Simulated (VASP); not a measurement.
Crystal: Cr.

```
Cr
1.0
    -1.42432    1.42432    1.42432
     1.42432   -1.42432    1.42432
     1.42432    1.42432   -1.42432
Cr
1
Direct
  0.00000 0.00000 0.00000
```

Base run:

```yaml
Program: VASP 6.6.1
Functional: PBE
Potentials_or_basis: VASP PAW PBE potentials, release 64 (Cr_pv)
Cutoff: 520 eV
k_mesh: 15 × 15 × 15
Occupations: fermi-dirac, width 0.2 eV
Spin: no spin polarisation
```

Its results: band gap on the k mesh zero (band 6 reaches 13.30 eV, above the bottom of band 7 at 10.07 eV); pressure 0.2 GPa.

Problem. The run is repeated on the same cell with these changes: occupations from fermi-dirac, width 0.2 eV to methfessel-paxton, width 0.6 eV. What comes out?

Solution. Band gap on the k mesh zero (band 6 reaches 13.27 eV, above the bottom of band 7 at 10.05 eV); pressure -1.2 GPa.

Caveats: the run has no spin polarisation.

Run times: of two timed runs behind this (PBE single point), the shorter took 9.4 s of wall time and the longer 10 s, on one MPI rank of Intel Xeon 6975P-C. Launch command: `mpirun -np 1 vasp_std > vasp.out`. The hosts were shared with other jobs.
